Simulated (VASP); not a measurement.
# In (Pm-3m) in VASP: notebook, part 2 of 2

VASP 6.6.1. The steps go on from the part before.

**3. Single point, PBE**

This run uses another cell than the first one, of 29.41 Å³/atom, 1.063 times its volume.

Input file INCAR:

```
PREC = Accurate ; ENCUT = 520
EDIFF = 1E-7 ; ISMEAR = -1
SIGMA = 0.03 ; LREAL = False
LASPH = True ; NELM = 100
ALGO = Normal ; ISIF = 2
LWAVE = False ; LCHARG = False
GGA = PE ; NBANDS = 12
```

Input file KPOINTS:

```
regular mesh
0
Gamma
  12 12 12
```

Input file POSCAR:

```
In
1.0
    3.0868426647      0.0000000000      0.0000000000
    0.0000000000      3.0868426647      0.0000000000
    0.0000000000      0.0000000000      3.0868426647
In
1
Direct
    0.0000000000      0.0000000000      0.0000000000
```

Potentials or basis: VASP PAW PBE potentials, release 64 (In_d).

Run with:

```
> cat potpaw_PBE.64/In_d/POTCAR > POTCAR
> mpirun -np 1 vasp_std > vasp.out
```

OUTCAR:

```text
PREC = Accurate
   ENCUT = 520
   EDIFF = 1E-7
   ISMEAR = -1
   LREAL = False
   LASPH = True
   NELM = 100
   ISIF = 2
   GGA = PE

 ion  position               nearest neighbor table
   1  0.000  0.000  0.000-

  LATTYP: Found a simple cubic cell.
 ALAT       =     3.0868426647

  Lattice vectors:

 A1 = (   3.0868426647,   0.0000000000,   0.0000000000)
 A2 = (   0.0000000000,   3.0868426647,   0.0000000000)
 A3 = (   0.0000000000,   0.0000000000,   3.0868426647)

Analysis of symmetry for initial positions (statically):
=====================================================================
 Subroutine PRICEL returns:
 Original cell was already a primitive cell.

 Routine SETGRP: Setting up the symmetry group for a
 simple cubic supercell.

 Subroutine GETGRP returns: Found 48 space group operations
 (whereof 48 operations were pure point group operations)
 out of a pool of 48 trial point group operations.

The static configuration has the point symmetry O_h .

Analysis of symmetry for dynamics (positions and initial velocities):
=====================================================================
 Subroutine PRICEL returns:
 Original cell was already a primitive cell.

 Routine SETGRP: Setting up the symmetry group for a
 simple cubic supercell.

 Subroutine GETGRP returns: Found 48 space group operations
 (whereof 48 operations were pure point group operations)
 out of a pool of 48 trial point group operations.

The dynamic configuration has the point symmetry O_h .

 Subroutine INISYM returns: Found 48 space group operations
 (whereof 48 operations are pure point group operations),
 and found     1 'primitive' translations

----------------------------------------------------------------------------------------

[... 108 lines left out ...]
   IMIX   =      4    mixing-type and parameters
     AMIX     =   0.40;   BMIX     =  1.00
     AMIX_MAG =   1.60;   BMIX_MAG =  1.00
  volume/ion in A,a.u.               =      29.41       198.49
  Fermi-wavevector in a.u.,A,eV,Ry     =   1.247024  2.356534 21.157994  1.555069
  Thomas-Fermi vector in A             =   2.381175
   LORBIT       =      0    0 simple, 1 ext, 2 COOP (PROOUT), +10 PAW based schemes
   GGA     = PE    functional components
   LHFCALC =     F    Hartree Fock is set to
   AEXX    =    0.0000 exact exchange contribution
   IVDW    =     0    specifies the selected vdW correction
   LEPSILON=     F    determine dielectric tensor
   LRPA    =     F    only Hartree local field effects (RPA)
 non-spin polarized calculation
  energy-cutoff  :      520.00
  volume of cell :       29.41
 maximum number of plane-waves:       840
 NGX is ok and might be reduce to    24
   NGX = 11   NGY = 11   NGZ = 11

 number of electron      12.9999984 magnetization

 Free energy of the ion-electron system (eV)
  ---------------------------------------------------
  ext. energy  EPLUGINS =         0.00000000
  ---------------------------------------------------
  free energy    TOTEN  =        -2.46503124 eV

  energy without entropy =       -2.46365846  energy(sigma->0) =       -2.46434485

 E-fermi :   6.0575     XC(G=0):  -9.6303

 val. band max:        6.0286321251   @ k =   0.5000   0.5000   0.3333
 cond. band min:       6.1937628756   @ k =   0.5000   0.4167   0.4167
 fundamental gap:      0.1651307505
 Fermi energy:         6.0575276628

 k-point     1 :       0.0000    0.0000    0.0000
  band No.  band energies     occupation
      1      -8.8098      2.00000
      2      -8.8098      2.00000
      3      -8.1551      2.00000
      4      -8.1551      2.00000
      5      -8.1551      2.00000
      6      -2.7268      2.00000
      7      13.2218      0.00000
      8      13.2218      0.00000
      9      13.2218      0.00000
     10      16.3763      0.00000
     11      16.3763      0.00000
     12      17.4177      0.00000
[... 331 lines left out ...]
 k-point    24 :       0.4167    0.3333    0.0000
  band No.  band energies     occupation
      1      -8.5931      2.00000
      2      -8.5280      2.00000
      3      -8.3049      2.00000
      4      -8.2697      2.00000
      5      -8.1171      2.00000
      6       1.8535      2.00000
      7       5.4213      2.00000
      8       8.0842      0.00000
      9      12.3055      0.00000
     10      17.8495      0.00000
     11      19.7346      0.00000
     12      21.5299      0.00000

 [... further k-points ...]
[... 5 lines left out ...]
  --------------------------------------------------------------------------------------
  -------------------------------------------------------------------------------------
  Total       -0.0005416     -0.0005416     -0.0005416     -0.0000000     -0.0000000     -0.0000000
  in kB       -0.0295005     -0.0295005     -0.0295005     -0.0000000     -0.0000000     -0.0000000
  external PRESSURE =      -0.0295005 kB  Pullay stress =       0.0000000 kB

 VOLUME and BASIS-vectors are now :
 -----------------------------------------------------------------------------
  energy-cutoff  :      520.00
  volume of cell :       29.41
      direct lattice vectors                 reciprocal lattice vectors
     3.086842665  0.000000000  0.000000000     0.323955611  0.000000000  0.000000000
     0.000000000  3.086842665  0.000000000     0.000000000  0.323955611  0.000000000
     0.000000000  0.000000000  3.086842665     0.000000000  0.000000000  0.323955611

 POSITION                                       TOTAL-FORCE (eV/Angst)
 -----------------------------------------------------------------------------------
      0.00000      0.00000      0.00000         0.000000      0.000000      0.000000
 -----------------------------------------------------------------------------------
    total drift:                                0.000000     -0.000000      0.000000

  FREE ENERGIE OF THE ION-ELECTRON SYSTEM (eV)
  ---------------------------------------------------
  free  energy   TOTEN  =        -2.4650312365 eV

  energy  without entropy=       -2.4636584581  energy(sigma->0) =       -2.46434485
```

stdout:

```text
POSCAR found type information on POSCAR In
 POSCAR found :  1 types and       1 ions
 scaLAPACK will be used
 LDA part: xc-table for (Slater+PW92), standard interpolation
 POSCAR, INCAR and KPOINTS ok, starting setup
 FFT: planning ... GRIDC
 FFT: planning ... GRID_SOFT
 FFT: planning ... GRID
 WAVECAR not read
 entering main loop
```

Wall time 8.1 s (1 thread of Intel Xeon 6975P-C (Granite Rapids), shared host); peak memory 0.15 GiB.

What came out:

```
Free energy : -2.4650 eV
Pressure    : 0.0 GPa
```

Caveat: spin-orbit coupling is left out, which moves the levels of the heavy elements.

**4. Single point, PBE (volume scaled by 1.03)**

Input file INCAR:

```
SYSTEM = In
  PREC = Accurate
  ENCUT = 520
  EDIFF = 1E-7
  ISMEAR = -1
  SIGMA = 0.03
  LREAL = .False.
  LASPH = .True.
  NELM = 60
  ALGO = Normal
  ISIF = 2
  LWAVE = .False.
  LCHARG = .False.
  GGA = PE
  NBANDS = 12
```

Input file KPOINTS:

```
regular mesh
0
Gamma
  12 12 12
  0 0 0
```

Input file POSCAR:

```
In
1.0
    3.1174074511      0.0000000000      0.0000000000
    0.0000000000      3.1174074511      0.0000000000
    0.0000000000      0.0000000000      3.1174074511
In
1
Direct
    0.0000000000      0.0000000000      0.0000000000
```

Potentials or basis: VASP PAW PBE potentials, release 64 (In_d).

Run with:

```
> cat potpaw_PBE.64/In_d/POTCAR > POTCAR
> mpirun -np 1 vasp_std > vasp.out
```

OUTCAR:

```text
SYSTEM = In
   PREC = Accurate
   ENCUT = 520
   EDIFF = 1E-7
   ISMEAR = -1
   LREAL = .False.
   LASPH = .True.
   NELM = 60
   ISIF = 2
   GGA = PE

 ion  position               nearest neighbor table
   1  0.000  0.000  0.000-

  LATTYP: Found a simple cubic cell.
 ALAT       =     3.1174074511

  Lattice vectors:

 A1 = (   3.1174074511,   0.0000000000,   0.0000000000)
 A2 = (   0.0000000000,   3.1174074511,   0.0000000000)
 A3 = (   0.0000000000,   0.0000000000,   3.1174074511)

Analysis of symmetry for initial positions (statically):
=====================================================================
 Subroutine PRICEL returns:
 Original cell was already a primitive cell.

 Routine SETGRP: Setting up the symmetry group for a
 simple cubic supercell.

 Subroutine GETGRP returns: Found 48 space group operations
 (whereof 48 operations were pure point group operations)
 out of a pool of 48 trial point group operations.

The static configuration has the point symmetry O_h .

Analysis of symmetry for dynamics (positions and initial velocities):
=====================================================================
[... 160 lines left out ...]
 fundamental gap:      0.0680554296
 Fermi energy:         5.7732324868

 k-point     1 :       0.0000    0.0000    0.0000
  band No.  band energies     occupation
      1      -9.0496      2.00000
      2      -9.0496      2.00000
      3      -8.4429      2.00000
      4      -8.4429      2.00000
      5      -8.4429      2.00000
      6      -2.8435      2.00000
      7      12.7884      0.00000
      8      12.7884      0.00000
      9      12.7884      0.00000
     10      15.9100      0.00000
     11      15.9100      0.00000
     12      16.8677      0.00000
[... 331 lines left out ...]
 k-point    24 :       0.4167    0.3333    0.0000
  band No.  band energies     occupation
      1      -8.8471      2.00000
      2      -8.7854      2.00000
      3      -8.5813      2.00000
      4      -8.5488      2.00000
      5      -8.4056      2.00000
      6       1.6036      2.00000
      7       5.1646      2.00000
      8       7.7253      0.00000
      9      11.9475      0.00000
     10      17.2422      0.00000
     11      19.2634      0.00000
     12      21.0371      0.00000

 [... further k-points ...]
[... 5 lines left out ...]
  --------------------------------------------------------------------------------------
  -------------------------------------------------------------------------------------
  Total       -0.1574687     -0.1574687     -0.1574687     -0.0000000     -0.0000000      0.0000000
  in kB       -8.3276807     -8.3276807     -8.3276807     -0.0000000     -0.0000000      0.0000000
  external PRESSURE =      -8.3276807 kB  Pullay stress =       0.0000000 kB

 VOLUME and BASIS-vectors are now :
 -----------------------------------------------------------------------------
  energy-cutoff  :      520.00
  volume of cell :       30.30
      direct lattice vectors                 reciprocal lattice vectors
     3.117407451  0.000000000  0.000000000     0.320779371  0.000000000  0.000000000
     0.000000000  3.117407451  0.000000000     0.000000000  0.320779371  0.000000000
     0.000000000  0.000000000  3.117407451     0.000000000  0.000000000  0.320779371

 POSITION                                       TOTAL-FORCE (eV/Angst)
 -----------------------------------------------------------------------------------
      0.00000      0.00000      0.00000         0.000000      0.000000      0.000000
 -----------------------------------------------------------------------------------
    total drift:                                0.000000     -0.000000      0.000000

  FREE ENERGIE OF THE ION-ELECTRON SYSTEM (eV)
  ---------------------------------------------------
  free  energy   TOTEN  =        -2.4630142755 eV

  energy  without entropy=       -2.4613667548  energy(sigma->0) =       -2.46219052
```

stdout:

```text
POSCAR found type information on POSCAR In
 POSCAR found :  1 types and       1 ions
 scaLAPACK will be used
 LDA part: xc-table for (Slater+PW92), standard interpolation
 POSCAR, INCAR and KPOINTS ok, starting setup
 FFT: planning ... GRIDC
 FFT: planning ... GRID_SOFT
 FFT: planning ... GRID
 WAVECAR not read
 entering main loop
```

It took 7.6 s on 1 thread of Intel Xeon 6975P-C (Granite Rapids), shared host; peak memory 0.15 GiB.

Results:

* Free energy: -2.4630 eV
* Pressure: -0.8 GPa

Caveat: the cell differs from its parent crystal (volume scaled by 1.03); spin-orbit coupling is left out, which moves the levels of the heavy elements.

**5. Single point, PBE (volume scaled by 1.06)**

Input file INCAR:

```
PREC = Accurate ; ENCUT = 520
EDIFF = 1E-6 ; ISMEAR = -1
SIGMA = 0.03 ; LREAL = F
LASPH = T ; NELM = 60
ALGO = Normal ; ISIF = 2
LWAVE = F ; LCHARG = T
GGA = PE ; LELF = T
LVHAR = T ; NBANDS = 12
```

Input file KPOINTS:

```
regular mesh
0
Gamma
  12 12 12
```

Input file POSCAR:

```
In
1.0
    3.1473843617      0.0000000000      0.0000000000
    0.0000000000      3.1473843617      0.0000000000
    0.0000000000      0.0000000000      3.1473843617
In
1
Direct
    0.0000000000      0.0000000000      0.0000000000
```

Potentials or basis: VASP PAW PBE potentials, release 64 (In_d).

Run with:

```
> cat potpaw_PBE.64/In_d/POTCAR > POTCAR
> mpirun -np 1 vasp_std > vasp.out
```

OUTCAR:

```text
PREC = Accurate
   ENCUT = 520
   EDIFF = 1E-6
   ISMEAR = -1
   LREAL = F
   LASPH = T
   NELM = 60
   ISIF = 2
   GGA = PE

 ion  position               nearest neighbor table
   1  0.000  0.000  0.000-

  LATTYP: Found a simple cubic cell.
 ALAT       =     3.1473843617

  Lattice vectors:

 A1 = (   3.1473843617,   0.0000000000,   0.0000000000)
 A2 = (   0.0000000000,   3.1473843617,   0.0000000000)
 A3 = (   0.0000000000,   0.0000000000,   3.1473843617)

[... 528 lines left out ...]
      3      -8.8399      2.00000
      4      -8.8098      2.00000
      5      -8.6751      2.00000
      6       1.3678      2.00000
      7       4.9247      2.00000
      8       7.3896      0.00000
      9      11.6107      0.00000
     10      16.6680      0.00000
     11      18.8143      0.00000
     12      20.5685      0.00000

 [... further k-points ...]
[... 5 lines left out ...]
  --------------------------------------------------------------------------------------
  -------------------------------------------------------------------------------------
  Total       -0.2827509     -0.2827509     -0.2827509      0.0000000      0.0000000     -0.0000000
  in kB      -14.5299874    -14.5299874    -14.5299874      0.0000000      0.0000000     -0.0000000
  external PRESSURE =     -14.5299874 kB  Pullay stress =       0.0000000 kB

 VOLUME and BASIS-vectors are now :
 -----------------------------------------------------------------------------
  energy-cutoff  :      520.00
  volume of cell :       31.18
      direct lattice vectors                 reciprocal lattice vectors
     3.147384362  0.000000000  0.000000000     0.317724143  0.000000000  0.000000000
     0.000000000  3.147384362  0.000000000     0.000000000  0.317724143  0.000000000
     0.000000000  0.000000000  3.147384362     0.000000000  0.000000000  0.317724143

 POSITION                                       TOTAL-FORCE (eV/Angst)
 -----------------------------------------------------------------------------------
      0.00000      0.00000      0.00000         0.000000      0.000000      0.000000
 -----------------------------------------------------------------------------------
    total drift:                                0.000000     -0.000000      0.000000

  FREE ENERGIE OF THE ION-ELECTRON SYSTEM (eV)
  ---------------------------------------------------
  free  energy   TOTEN  =        -2.4570187382 eV

  energy  without entropy=       -2.4550337220  energy(sigma->0) =       -2.45602623
```

OSZICAR:

```text
N       E                     dE             d eps       ncg     rms          rms(c)
DAV:   1     0.805909110286E+02    0.80591E+02   -0.63269E+03  2040   0.128E+03
DAV:   2     0.172774013273E+01   -0.78863E+02   -0.77039E+02  2116   0.289E+02
DAV:   3    -0.236836143105E+01   -0.40961E+01   -0.40658E+01  2408   0.669E+01
DAV:   4    -0.247161543914E+01   -0.10325E+00   -0.10321E+00  2532   0.108E+01
DAV:   5    -0.247576408320E+01   -0.41486E-02   -0.41485E-02  2788   0.186E+00    0.199E+00
DAV:   6    -0.245892747111E+01    0.16837E-01   -0.33476E-02  2472   0.350E+00    0.983E-01
DAV:   7    -0.245695274484E+01    0.19747E-02   -0.10242E-02  2580   0.176E+00    0.228E-01
DAV:   8    -0.245700375972E+01   -0.51015E-04   -0.87433E-04  2364   0.446E-01    0.280E-02
DAV:   9    -0.245701630901E+01   -0.12549E-04   -0.22333E-05  2552   0.554E-02    0.168E-02
DAV:  10    -0.245701843187E+01   -0.21229E-05   -0.32364E-06  2212   0.177E-02    0.344E-03
DAV:  11    -0.245701873821E+01   -0.30635E-06   -0.11745E-07  1296   0.463E-03
   1 F= -.24570187E+01 E0= -.24560262E+01  d E =-.198502E-02
```

Run time: 7.2 s. Hardware: 1 thread of Intel Xeon 6975P-C (Granite Rapids), shared host; peak memory 0.15 GiB.

Results:

| Property | Result |
| --- | --- |
| Free energy | -2.4570 eV |
| Pressure | -1.5 GPa |

Levels at points of the mesh, in eV from the Fermi level:
```tsv
k point	band 4	band 5	band 6	band 7	band 8	band 9
(0.00, 0.00, 0.00)	-14.21	-14.21	-8.45	6.88	6.88	6.88
(0.50, 0.00, 0.00)	-14.37	-14.20	-5.24	-2.96	9.60	9.60
(0.50, 0.50, 0.00)	-14.35	-14.05	-1.89	-0.44	-0.44	3.90
(0.50, 0.50, 0.50)	-14.04	-14.04	1.97	2.01	2.01	2.01
```

Caveat: the cell differs from its parent crystal (volume scaled by 1.06); spin-orbit coupling is left out, which moves the levels of the heavy elements.

**6. The runs side by side**

| cell | gap on the mesh (eV) | pressure (GPa) |
| --- | --- | --- |
| a = 3.024 Å, 1 atom | none | 2.3 |
| a = 3.087 Å, 1 atom | none | 0.0 |
| a = 3.117 Å, 1 atom | none | -0.8 |
| a = 3.147 Å, 1 atom | none | -1.5 |

Alike in all rows: task single point; level PBE; potentials or basis VASP PAW PBE potentials, release 64 (In_d); no spin polarisation; k mesh 12 × 12 × 12; cutoff (eV) 520; smearing fermi-dirac 0.03 eV.

Caveats: spin-orbit coupling is left out, which moves the levels of the heavy elements.

Total energies depend on the potentials used, so only differences within one code and one set of settings carry meaning.
